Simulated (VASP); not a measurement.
Fe3As:

```xyz
4
Lattice="0.0000 2.9340 2.9340 2.9340 0.0000 2.9340 2.9340 2.9340 0.0000" Properties=species:S:1:pos:R:3 pbc="T T T"
As    0.0000    0.0000    0.0000
Fe    2.9340    2.9340    2.9340
Fe    1.4670    1.4670    1.4670
Fe    4.4011    4.4011    4.4011
```

| Quantity | Value |
| --- | --- |
| Program | VASP 6.6.1 |
| Task | relaxation of cell and atoms |
| Functional | r2SCAN |
| Potentials or basis | VASP PAW PBE potentials, release 64 (As, Fe) |
| Cutoff | 660 eV |
| k mesh | 5 × 5 × 5 |
| Occupations | tetrahedron |
| Spin | no spin polarisation |

At the start: pressure -26.1 GPa; volume 12.63 Å³/atom.

Where does the relaxation end?

Over 7 steps the energy falls by 163.7 meV/atom and the volume is 10.89 Å³/atom (-13.8 %); space group Fm-3m (No. 225, to 0.1 Å) before and after.

Step by step:
```csv
step,energy change (eV),largest force (eV/Å),pressure (GPa),volume (Å³)
1,0.0000,0.0000,-26.11,50.52
2,0.4574,0.0000,62.70,36.92
3,-0.6536,0.0000,-1.41,43.82
4,-0.6547,0.0000,-0.33,43.63
5,-0.6546,0.0000,0.44,43.50
6,-0.6546,0.0000,-0.55,43.67
7,-0.6547,0.0000,0.02,43.57
```

Final structure:
```
As Fe
1.0
     0.00000    2.79283    2.79283
     2.79283    0.00000    2.79283
     2.79283    2.79283    0.00000
As Fe
1 3
Direct
  0.00000 0.00000 0.00000
  0.50000 0.50000 0.50000
  0.25000 0.25000 0.25000
  0.75000 0.75000 0.75000
```

Caveat: the k points lie up to 0.39 Å⁻¹ apart in the final cell, too coarse for converged energies and pressures of a metal; the PAW data sets were made with another functional, which shifts forces and pressure a little; the run has no spin polarisation; tetrahedron occupations give inexact forces and stress in metals.

Run time: the r2SCAN cell relaxation behind this (4 atoms in its input) took 13 min of wall time on one MPI rank of Intel Xeon 8481C. The command was `mpirun -np 1 vasp_std > vasp.out`. The host was shared, so the time is rough.
